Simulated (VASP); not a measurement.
Set up this calculation in VASP 6.6.1, as the native input.

```
Task                   : single point
Functional             : r2SCAN
Potentials or basis    : VASP PAW PBE potentials, release 64 (La, Cu)
Cutoff                 : 520 eV
k mesh                 : 5 × 5 × 5
Occupations            : fermi-dirac, width 0.08 eV
Spin                   : no spin polarisation
Dipole correction      : no
Further INCAR settings : ALGO = Normal; EDIFF = 1e-07; NBANDS = 24
```

Crystal: LaCu2.

```
La Cu
1.0
     4.34500    0.00000    0.00000
    -2.17250    3.76288    0.00000
     0.00000    0.00000    3.81900
La Cu
1 2
Direct
  0.00349 0.00905 0.00494
  0.33648 0.67322 0.49881
  0.65589 0.30698 0.49040
```

The input as run:

POSCAR

```
LaCu2
1.0
    4.3450000000      0.0000000000      0.0000000000
   -2.1725000000      3.7628803794      0.0000000000
    0.0000000000      0.0000000000      3.8190000000
La Cu
1 2
Direct
    0.0034882218      0.0090542341      0.0049387274
    0.3364813217      0.6732236331      0.4988093742
    0.6558932743      0.3069842470      0.4903953915
```

INCAR.step1

```
SYSTEM = LaCu2
PREC = Accurate
ENCUT = 520
ISMEAR = -1
SIGMA = 0.08
LREAL = .False.
LASPH = .True.
NELM = 100
NBANDS = 24
GGA = PE
ALGO = Normal
EDIFF = 1E-4
LWAVE = .True.
LCHARG = .False.
```

INCAR.step2

```
SYSTEM = LaCu2
PREC = Accurate
ENCUT = 520
EDIFF = 1E-7
ISMEAR = -1
SIGMA = 0.08
LREAL = .False.
LASPH = .True.
NELM = 100
ALGO = Normal
ISIF = 2
LWAVE = .False.
LCHARG = .True.
METAGGA = R2SCAN
LMIXTAU = .True.
LELF = .True.
LVHAR = .True.
NBANDS = 24
ISTART = 1
```

KPOINTS

```
Automatic mesh
0
Gamma
  5 5 5
  0 0 0
```

Potentials or basis: VASP PAW PBE potentials, release 64 (La, Cu).

Run with:

```bash
$ cat potpaw_PBE.64/La/POTCAR potpaw_PBE.64/Cu/POTCAR > POTCAR
$ cp INCAR.step1 INCAR
$ mpirun -np 1 vasp_std > vasp.out
$ cp INCAR.step2 INCAR
$ mpirun -np 1 vasp_std > vasp.out
```

Results of the run:

- Pressure: -0.5 GPa
- Largest force: 0.645 eV/Å

Caveat: the PAW data sets were made with another functional, which shifts forces and pressure a little.

Run time: 3.2 min on 1 thread of Intel(R) Xeon(R) 6975P-C (Granite Rapids) (shared host), peak memory 0.25 GiB.
